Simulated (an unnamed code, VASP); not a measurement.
**Al in VASP and in the unnamed code**

```
Al
1.0
    -3.98273    3.98273    0.00000
    -3.98273    0.00000    3.98273
     0.00000    3.98273    3.98273
Al
8
Direct
  0.99058 0.99058 0.00942
  0.50000 0.00000 0.00000
  0.00000 0.50000 0.00000
  0.00000 0.00000 0.50000
  0.50000 0.50000 0.00000
  0.50000 0.00000 0.50000
  0.00000 0.50000 0.50000
  0.50000 0.50000 0.50000
```

Alike in both runs: task single point; functional PBE; dispersion D3(BJ); k mesh 14 × 14 × 14; occupations gaussian, width 0.15 eV; no spin polarisation.

|  | VASP | unnamed code |
| --- | --- | --- |
| version | VASP 6.6.1 | unnamed code |
| potentials or method | VASP PAW PBE potentials, release 64 (Al) | scalar-relativistic, plane waves, PAW |
| plane-wave cutoff (eV) | 520 | 420 |
| valence electrons in the cell | 24 | 24 |

```tsv
	VASP	unnamed code	unnamed code less VASP
gap on the k mesh at the Fermi level (eV)	none	none	-
pressure (GPa)	0.0	0.1	+0.04
rms of the force components (eV/Å)	0.106	0.106	0.0000
```

Atom by atom the forces differ by 0.000 eV/Å (rms over components). A gap of «none» marks a metal or a gap that the smearing closes.

Time and hardware:

|  | VASP | unnamed code |
| --- | --- | --- |
| wall time | not given | 12 s |
| run on | 1 core | 1 thread |
| processor | Intel Xeon 8259CL | AMD EPYC 9R45 (Zen 5) |
| launch command | `mpirun -np 1 vasp_std > vasp.out` | `dft run input.yaml --threads 1 --pin off --max-ram 2560MiB --backend cpu --events-out ev --progress --plain --runs-dir out` |

Each run was timed once on a host shared with other jobs, which can slow it. A time includes anything else that the run computed. The unnamed code was a development build. These times show the scale of the cost.
